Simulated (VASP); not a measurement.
## InP: single point with PBE

InP:

```
In P
1.0
     0.00000    2.97998    2.97998
     2.97998    0.00000    2.97998
     2.97998    2.97998    0.00000
In P
1 1
Direct
  0.00000 0.00000 0.00000
  0.25000 0.25000 0.25000
```

```yaml
Program: VASP 6.6.1
Task: single point
Functional: PBE
Potentials_or_basis: VASP PAW PBE potentials, release 64 (In_d, P)
Cutoff: 500 eV
k_mesh: 8 × 8 × 8
Occupations: gaussian, width 0.02 eV
Spin: no spin polarisation
```

| Property | Result |
| --- | --- |
| Pressure | -0.1 GPa |
| Band gap on the k mesh | 0.44 eV |

Levels at points of the mesh, in eV from the valence-band top:
| k point | band 5 | band 6 | band 7 | band 8 | band 9 | band 10 | band 11 | band 12 | band 13 | band 14 |
| --- | --- | --- | --- | --- | --- | --- | --- | --- | --- | --- |
| (0.00, 0.00, 0.00) | -13.97 | -11.19 | 0.00 | 0.00 | 0.00 | 0.44 | 4.09 | 4.09 | 4.09 | 8.35 |
| (0.50, 0.00, 0.00) | -13.96 | -9.62 | -5.47 | -0.90 | -0.90 | 1.38 | 4.80 | 4.80 | 6.99 | 9.26 |
| (0.50, 0.50, 0.00) | -13.94 | -9.02 | -5.54 | -2.16 | -2.16 | 1.85 | 2.26 | 8.91 | 9.26 | 9.26 |

Wall time 34 s on 1 thread of Intel Xeon 8481C (shared host), peak memory 0.18 GiB.

Caveat: semilocal functionals underestimate gaps, and a narrow one can read as zero; spin-orbit coupling is left out, which moves the levels of the heavy elements.
